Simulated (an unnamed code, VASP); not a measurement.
Bi2Se3 in VASP and in the unnamed code

File INCAR:

```
PREC = Accurate ; ENCUT = 500
EDIFF = 1E-6 ; ISMEAR = 0
SIGMA = 0.03 ; LREAL = F
LASPH = T ; NELM = 120
ALGO = Normal ; ISIF = 2
LWAVE = F ; LCHARG = F
GGA = PS ; NBANDS = 32
GGA_COMPAT = F
```

KPOINTS

```
Automatic mesh
0
Gamma
  12 12 12
```

POSCAR

```
Bi2Se3
1.0
    2.0135411877      1.1625185467      9.0629113651
   -2.0135411877      1.1625185467      9.0629113651
    0.0000000000     -2.3250370935      9.0629113651
Bi Se
2 3
Direct
    0.4002583896      0.4002583896      0.4002583896
    0.5997416104      0.5997416104      0.5997416104
    0.0000000000      0.0000000000      0.0000000000
    0.2116390873      0.2116390873      0.2116390873
    0.7883609127      0.7883609127      0.7883609127
```

Input for the unnamed code:

```yaml
crystal:
  lattice:
    - [2.0135411877, 1.1625185467, 9.0629113651]
    - [-2.0135411877, 1.1625185467, 9.0629113651]
    - [0.0, -2.3250370935, 9.0629113651]
  atoms:
    - { symbol: Bi, position: [0.4002583896, 0.4002583896, 0.4002583896] }
    - { symbol: Bi, position: [0.5997416104, 0.5997416104, 0.5997416104] }
    - { symbol: Se, position: [0.0, 0.0, 0.0] }
    - { symbol: Se, position: [0.2116390873, 0.2116390873, 0.2116390873] }
    - { symbol: Se, position: [0.7883609127, 0.7883609127, 0.7883609127] }
basis:
  ecutwfc: 420
kpoints:
  mp_grid: { grid: [12, 12, 12] }
hamiltonian:
  xc: pbesol
scf:
  occupations: { method: gaussian, width: 0.03 }
output:
  forces: true
  stress: true
  eigenvalues: true
```

Change from the starting cell: strain -0.025 along x and y, -0.050 along z, atoms carried along.

Alike in both runs: task single point; functional PBEsol; k mesh 12 × 12 × 12; occupations gaussian, width 0.03 eV; no spin polarisation.

|  | VASP | unnamed code |
| --- | --- | --- |
| version | VASP 6.6.1 | unnamed code |
| potentials or method | VASP PAW PBE potentials, release 64 (Bi_d, Se) | scalar-relativistic, plane waves, PAW |
| plane-wave cutoff (eV) | 500 | 420 |
| valence electrons in the cell | 48 | 78 |

|  | VASP | unnamed code | unnamed code less VASP |
| --- | --- | --- | --- |
| gap on the k mesh at the Fermi level (eV) | 0.07 | 0.07 | -0.002 |
| least direct gap on the mesh (eV) | 0.07 | 0.07 | -0.002 |
| pressure (GPa) | 8.2 | 8.1 | -0.10 |
| traceless stress, the component that is largest in VASP (GPa) | 0.56 | 0.56 | +0.004 |
| rms of the force components (eV/Å) | 0.362 | 0.353 | -0.0094 |

VASP's potentials were made for PBE, not for PBEsol. Atom by atom the forces differ by 0.010 eV/Å (rms over components). VASP's potentials hold 48 valence electrons a cell and the unnamed code's 78, so a difference there can come from the potentials and not from the codes.

Neither program's run includes spin-orbit coupling.

How long it took:

|  | VASP | unnamed code |
| --- | --- | --- |
| wall time | not given | 27 s |
| run on | 1 core | 2 threads |
| processor | Intel Xeon Platinum 8488C (Sapphire Rapids) | Intel Xeon Platinum 8259CL (Skylake/Cascade Lake) |
| launch command | `mpirun -np 1 vasp_std > vasp.out` | `dft run input.yaml --threads 2 --pin off --max-ram 5120MiB --backend cpu --events-out ev --progress --plain --runs-dir out` |

Each time is that of a single run on a host shared with other jobs, which can slow it. A run may also have computed things that aren't shown. The unnamed code was a development build.
